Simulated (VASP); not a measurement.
# SiO2 (P2_12_12_1) in VASP: electric field gradients with PBE

Aim: the electric field gradients of SiO2 with PBE.

All numbers are computed with VASP 6.6.1; they aren't measurements. Logs are shortened: lines on timing, memory, paths and dates and some standing lists are left out, and cuts for length are marked.

### Step 1. The cell of the first run

Symmetry: P2_12_12_1, No. 19, orthorhombic system. The conventional cell has a = 7.082 Å, b = 7.082 Å, c = 7.294 Å, α = 90.00°, β = 90.00°, γ = 90.00°. Within 2.2 Å of Si (site symmetry 1) lie 4 O at 1.63 to 1.66 Å. Si (site symmetry 1) has 4 O at 1.63 to 1.66 Å within 2.2 Å. O (site symmetry 1) has 2 Si at 1.63 to 1.66 Å within 2.2 Å. Within 2.2 Å of O (site symmetry 1) lie 2 Si at 1.63 to 1.64 Å. O (site symmetry 1) has 2 Si at 1.64 to 1.66 Å within 2.2 Å. O (site symmetry 1) has 2 Si at 1.63 Å within 2.2 Å.

### Step 2. Electric field gradients, PBE (z stretched by +3 %)

Input file INCAR:

```
SYSTEM = SiO2
PREC = Accurate
ENCUT = 520
EDIFF = 1E-8
ISMEAR = -1
SIGMA = 0.02
LREAL = Auto
LASPH = .TRUE.
NELM = 80
ALGO = Normal
ISIF = 2
LWAVE = .FALSE.
LCHARG = .FALSE.
GGA = PE
LEFG = .TRUE.
NBANDS = 82
```

Input file KPOINTS:

```
regular mesh
0
G
  3 3 3
  0 0 0
```

Input file POSCAR:

```
SiO2
1.0
    7.0817519600      0.0000000000      0.0000000000
    0.0000000000      7.0817519600      0.0000000000
    0.0000000000      0.0000000000      7.2942045188
Si O
8 16
Direct
    0.9771259885      0.5228740115      0.4771259885
    0.5228740115      0.4771259885      0.9771259885
    0.4771259885      0.9771259885      0.5228740115
    0.0228740115      0.0228740115      0.0228740115
    0.7141775776      0.7858224224      0.2141775776
    0.7858224224      0.2141775776      0.7141775776
    0.2141775776      0.7141775776      0.7858224224
    0.2858224224      0.2858224224      0.2858224224
    0.8607175071      0.3328254486      0.5326132099
    0.3607175071      0.1671745514      0.4673867901
    0.1392824929      0.8328254486      0.9673867901
    0.1671745514      0.4673867901      0.3607175071
    0.9673867901      0.1392824929      0.8328254486
    0.4673867901      0.3607175071      0.1671745514
    0.3328254486      0.5326132099      0.8607175071
    0.5326132099      0.8607175071      0.3328254486
    0.1541929604      0.1541929604      0.1541929604
    0.3458070396      0.8458070396      0.6541929604
    0.6541929604      0.3458070396      0.8458070396
    0.8458070396      0.6541929604      0.3458070396
    0.6392824929      0.6671745514      0.0326132099
    0.0326132099      0.6392824929      0.6671745514
    0.6671745514      0.0326132099      0.6392824929
    0.8328254486      0.9673867901      0.1392824929
```

Potentials or basis: VASP PAW PBE potentials, release 64 (Si, O).

On the command line:

```bash
$ cat potpaw_PBE.64/Si/POTCAR potpaw_PBE.64/O/POTCAR > POTCAR
$ mpirun -np 1 vasp_std > vasp.out
```

OUTCAR:

```text
SYSTEM = SiO2
   PREC = Accurate
   ENCUT = 520
   EDIFF = 1E-8
   ISMEAR = -1
   LREAL = Auto
   LASPH = .TRUE.
   NELM = 80
   ISIF = 2
   GGA = PE

 ion  position               nearest neighbor table
   1  0.977  0.523  0.477-  20 1.63   9 1.63  12 1.64  22 1.66   8 3.09   6 3.10   7 3.12
   2  0.523  0.477  0.977-  19 1.63  21 1.63  15 1.64  14 1.66   7 3.09   5 3.10   8 3.12
   3  0.477  0.977  0.523-  18 1.63  10 1.63  23 1.64  16 1.66   6 3.09   8 3.10   5 3.12
   4  0.023  0.023  0.023-  17 1.63  11 1.63  24 1.64  13 1.66   5 3.09   7 3.10   6 3.12
   5  0.714  0.786  0.214-  24 1.63  20 1.63  16 1.64  21 1.66   4 3.09   2 3.10   3 3.12
   6  0.786  0.214  0.714-  23 1.63  19 1.63  13 1.64   9 1.66   3 3.09   1 3.10   4 3.12
   7  0.214  0.714  0.786-  15 1.63  18 1.63  22 1.64  11 1.66   2 3.09   4 3.10   1 3.12
   8  0.286  0.286  0.286-  12 1.63  17 1.63  14 1.64  10 1.66   1 3.09   3 3.10   2 3.12
   9  0.861  0.333  0.533-   1 1.63   6 1.66
  10  0.361  0.167  0.467-   3 1.63   8 1.66
  11  0.139  0.833  0.967-   4 1.63   7 1.66
  12  0.167  0.467  0.361-   8 1.63   1 1.64
  13  0.967  0.139  0.833-   6 1.64   4 1.66
  14  0.467  0.361  0.167-   8 1.64   2 1.66
[... 8 lines left out ...]
  23  0.667  0.033  0.639-   6 1.63   3 1.64
  24  0.833  0.967  0.139-   5 1.63   4 1.64

  LATTYP: Found a simple tetragonal cell.
 ALAT       =     7.0817519600
 C/A-ratio  =     1.0300000000

  Lattice vectors:

 A1 = (   7.0817519600,   0.0000000000,   0.0000000000)
 A2 = (   0.0000000000,   7.0817519600,   0.0000000000)
 A3 = (   0.0000000000,   0.0000000000,   7.2942045188)

Analysis of symmetry for initial positions (statically):
=====================================================================
 Subroutine PRICEL returns:
 Original cell was already a primitive cell.

 Routine SETGRP: Setting up the symmetry group for a
 simple tetragonal supercell.

 Subroutine GETGRP returns: Found  4 space group operations
 (whereof  1 operations were pure point group operations)
 out of a pool of 16 trial point group operations.

The static configuration has the point symmetry C_1 .
 The point group associated with its full space group is D_2 .

Analysis of symmetry for dynamics (positions and initial velocities):
=====================================================================
 Subroutine PRICEL returns:
 Original cell was already a primitive cell.

 Routine SETGRP: Setting up the symmetry group for a
 simple tetragonal supercell.

 Subroutine GETGRP returns: Found  4 space group operations
 (whereof  1 operations were pure point group operations)
 out of a pool of 16 trial point group operations.

The dynamic configuration has the point symmetry C_1 .
 The point group associated with its full space group is D_2 .

 Subroutine INISYM returns: Found  4 space group operations
 (whereof  1 operations are pure point group operations),
 and found     1 'primitive' translations

----------------------------------------------------------------------------------------

                                     Primitive cell

  volume of cell :     365.8132

  direct lattice vectors                    reciprocal lattice vectors
     7.081751960  0.000000000  0.000000000     0.141207996  0.000000000  0.000000000
     0.000000000  7.081751960  0.000000000     0.000000000  0.141207996  0.000000000
     0.000000000  0.000000000  7.294204519     0.000000000  0.000000000  0.137095141

  length of vectors
     7.081751960  7.081751960  7.294204519     0.141207996  0.141207996  0.137095141

  position of ions in fractional coordinates (direct lattice)
     0.977125988  0.522874012  0.477125988
     0.522874012  0.477125988  0.977125988
     0.477125988  0.977125988  0.522874012
     0.022874012  0.022874012  0.022874012
     0.714177578  0.785822422  0.214177578
     0.785822422  0.214177578  0.714177578
[... 16 lines left out ...]
     0.667174551  0.032613210  0.639282493
     0.832825449  0.967386790  0.139282493

  ion indices of the primitive-cell ions
   primitive index   ion index
                 1           1
                 2           2
[... 83 lines left out ...]
   ISIF   =      2    stress and relaxation
   ISYM   =      2    0-nonsym 1-usesym 2-fastsym
   POTIM  = 0.5000    time-step for ionic-motion
   TEBEG  =    0.0;   TEEND  =   0.0 temperature during run
   PSTRESS=    0.0 pullay stress
   NELECT =     128.0000    total number of electrons
   NUPDOWN=      -1.0000    fix difference up-down
   EMIN   =  10.00;   EMAX   =-10.00  energy-range for DOS
   EFERMI =   0.00;   METHOD = LEGACY
   ISMEAR =    -1;   SIGMA  =   0.02  broadening in eV -4-tet -1-fermi 0-gaus
   EFERMI_NEDOS =   21; number of points for ismear=-14 and -15
   IALGO  =     38    algorithm
   IMIX   =      4    mixing-type and parameters
     AMIX     =   0.40;   BMIX     =  1.00
     AMIX_MAG =   1.60;   BMIX_MAG =  1.00
  volume/ion in A,a.u.               =      15.24       102.86
  Fermi-wavevector in a.u.,A,eV,Ry     =   1.153608  2.180004 18.106798  1.330812
  Thomas-Fermi vector in A             =   2.290251
   LORBIT       =      0    0 simple, 1 ext, 2 COOP (PROOUT), +10 PAW based schemes
   GGA     = PE    functional components
   LHFCALC =     F    Hartree Fock is set to
   AEXX    =    0.0000 exact exchange contribution
   IVDW    =     0    specifies the selected vdW correction
   LEPSILON=     F    determine dielectric tensor
   LRPA    =     F    only Hartree local field effects (RPA)
 non-spin polarized calculation
  energy-cutoff  :      520.00
  volume of cell :      365.81
 maximum number of plane-waves:      9883
 NGX is ok and might be reduce to    54
   NGX = 27   NGY = 27   NGZ = 27

 number of electron     128.0000000 magnetization

 Free energy of the ion-electron system (eV)
  ---------------------------------------------------
  ext. energy  EPLUGINS =         0.00000000
  ---------------------------------------------------
  free energy    TOTEN  =      -189.60445420 eV

  energy without entropy =     -189.60445420  energy(sigma->0) =     -189.60445420

 E-fermi :   0.0796     XC(G=0):  -8.1537

 val. band max:       -0.4311046795   @ k =   0.0000   0.0000   0.0000
 cond. band min:       5.1075027800   @ k =   0.0000   0.0000   0.0000
 fundamental gap:      5.5386074596
 Fermi energy:         0.0795772289

 k-point     1 :       0.0000    0.0000    0.0000
  band No.  band energies     occupation
      1     -19.4731      2.00000
      2     -18.6702      2.00000
      3     -18.6406      2.00000
      4     -18.6095      2.00000
      5     -18.5866      2.00000
      6     -18.5787      2.00000
[... 621 lines left out ...]
     75       9.0602      0.00000
     76       9.2133      0.00000
 [bands above 76 left out]

------------------------ aborting loop because EDIFF is reached ----------------------------------------

  FORCE on cell =-STRESS in cart. coord.  units (eV):
  Direction    XX          YY          ZZ          XY          YZ          ZX
  --------------------------------------------------------------------------------------
  -------------------------------------------------------------------------------------
  Total       -4.7834720     -4.7159399    -13.5499112      0.0000000      0.0000000      0.0000000
  in kB      -20.9505033    -20.6547281    -59.3454836      0.0000000      0.0000000      0.0000000
  external PRESSURE =     -33.6502383 kB  Pullay stress =       0.0000000 kB

 VOLUME and BASIS-vectors are now :
 -----------------------------------------------------------------------------
  energy-cutoff  :      520.00
  volume of cell :      365.81
      direct lattice vectors                 reciprocal lattice vectors
     7.081751960  0.000000000  0.000000000     0.141207996  0.000000000  0.000000000
     0.000000000  7.081751960  0.000000000     0.000000000  0.141207996  0.000000000
     0.000000000  0.000000000  7.294204519     0.000000000  0.000000000  0.137095141

 POSITION                                       TOTAL-FORCE (eV/Angst)
 -----------------------------------------------------------------------------------
      6.91976      3.70286      3.48025         0.122831      0.472412      0.234027
      3.70286      3.37889      7.12736        -0.122831     -0.472412      0.234027
      3.37889      6.91976      3.81395         0.122831     -0.472412     -0.234027
      0.16199      0.16199      0.16685        -0.122831      0.472412     -0.234027
      5.05763      5.56500      1.56226        -0.179402     -0.328947     -0.048212
      5.56500      1.51675      5.20936         0.179402      0.328947     -0.048212
[... 16 lines left out ...]
      4.72476      0.23096      4.66306        -0.183828      0.053246     -0.184533
      5.89786      6.85079      1.01595         0.183828     -0.053246     -0.184533
 -----------------------------------------------------------------------------------
    total drift:                                0.000001      0.000001     -0.000000

  FREE ENERGIE OF THE ION-ELECTRON SYSTEM (eV)
  ---------------------------------------------------
  free  energy   TOTEN  =      -189.6044541986 eV

  energy  without entropy=     -189.6044541986  energy(sigma->0) =     -189.60445420

 Electric field gradients (V/A^2)
---------------------------------------------------------------------
 ion       V_xx      V_yy      V_zz      V_xy      V_xz      V_yz
---------------------------------------------------------------------
   1      -0.063    -0.132     0.196    -0.428     2.053     5.305
   2      -0.063    -0.132     0.196    -0.428    -2.053    -5.305
   3      -0.063    -0.132     0.196     0.428    -2.053     5.305
   4      -0.063    -0.132     0.196     0.428     2.053    -5.305
   5       0.690     0.943    -1.633    -3.302     5.828     0.670
   6       0.690     0.943    -1.633    -3.302    -5.828    -0.670
[... 16 lines left out ...]
  23      21.584     2.876   -24.460    48.618    52.054    34.383
  24      21.584     2.876   -24.460    48.618   -52.054   -34.383
---------------------------------------------------------------------

 Electric field gradients after diagonalization (V/A^2)
 (convention: |V_zz| > |V_xx| > |V_yy|)
----------------------------------------------------------------------
 ion       V_xx      V_yy      V_zz     asymmetry (V_yy - V_xx)/ V_zz
----------------------------------------------------------------------
   1       5.596     0.216    -5.812       0.926
   2       5.596     0.216    -5.812       0.926
   3       5.596     0.216    -5.812       0.926
   4       5.596     0.216    -5.812       0.926
   5       6.392     0.890    -7.282       0.756
   6       6.392     0.890    -7.282       0.756
[... 16 lines left out ...]
  23     -58.527   -35.718    94.245       0.242
  24     -58.527   -35.718    94.245       0.242
----------------------------------------------------------------------

           NMR quadrupolar parameters

 Cq : quadrupolar parameter    Cq=e*Q*V_zz/h
 eta: asymmetry parameters     (V_yy - V_xx)/ V_zz
 Q  : nuclear electric quadrupole moment in mb (millibarn)
----------------------------------------------------------------------
 ion       Cq(MHz)       eta       Q (mb)
----------------------------------------------------------------------
   1      -0.014       0.926       1.000
   2      -0.014       0.926       1.000
   3      -0.014       0.926       1.000
   4      -0.014       0.926       1.000
   5      -0.018       0.756       1.000
   6      -0.018       0.756       1.000
[... 16 lines left out ...]
  23       0.228       0.242       1.000
  24       0.228       0.242       1.000
----------------------------------------------------------------------
```

Wall time 6.6 min (1 thread of Intel Xeon Platinum 8375C at 2.90GHz (Ice Lake), shared host); peak memory 0.46 GiB.

Results:

```yaml
Free_energy: -189.6045 eV
Pressure: -3.4 GPa
Largest_force: 0.779 eV/Å
Band_gap_on_the_k_mesh: 5.54 eV
Largest_electric_field_gradient_by_atom: Si -5.8, -7.3 (each value once); O +94.4, +94.2, +97.9, +106.7 (each value once) V/Å²
```

Forces in eV/Å, atoms in the order of the input:
```
Si   0.123  0.472  0.234
Si  -0.123 -0.472  0.234
Si   0.123 -0.472 -0.234
Si  -0.123  0.472 -0.234
Si  -0.179 -0.329 -0.048
Si   0.179  0.329 -0.048
Si  -0.179  0.329  0.048
Si   0.179 -0.329  0.048
O   -0.197 -0.289  0.696
O   -0.197  0.289 -0.696
O    0.197 -0.289 -0.696
O   -0.184 -0.053  0.185
O   -0.075 -0.261  0.523
O   -0.075  0.261 -0.523
O    0.184  0.053  0.185
O    0.075  0.261  0.523
O   -0.041 -0.012 -0.016
O    0.041  0.012 -0.016
O   -0.041  0.012  0.016
O    0.041 -0.012  0.016
O    0.197  0.289  0.696
O    0.075 -0.261 -0.523
O   -0.184  0.053 -0.185
O    0.184 -0.053 -0.185
```

Electric field gradients, principal values (V/Å²):
```csv
atom,least,middle,greatest (by size)
1 Si,0.216,5.596,-5.812
2 Si,0.216,5.596,-5.812
3 Si,0.216,5.596,-5.812
4 Si,0.216,5.596,-5.812
5 Si,0.890,6.392,-7.282
6 Si,0.890,6.392,-7.282
7 Si,0.890,6.392,-7.282
8 Si,0.890,6.392,-7.282
9 O,-36.956,-57.440,94.396
10 O,-36.956,-57.440,94.396
11 O,-36.956,-57.440,94.396
12 O,-35.718,-58.527,94.245
13 O,-36.888,-61.023,97.910
14 O,-36.888,-61.023,97.910
15 O,-35.718,-58.527,94.245
16 O,-36.888,-61.023,97.910
17 O,-51.042,-55.658,106.700
18 O,-51.042,-55.658,106.700
19 O,-51.042,-55.658,106.700
20 O,-51.042,-55.658,106.700
21 O,-36.956,-57.440,94.396
22 O,-36.888,-61.023,97.910
23 O,-35.718,-58.527,94.245
24 O,-35.718,-58.527,94.245
```

Caveat: the cell differs from its parent crystal (z stretched by +3 %); the cell stands under tension; without QUAD_EFG the Cq values of the log hold for a quadrupole moment of 1 mb, not for the nuclei.
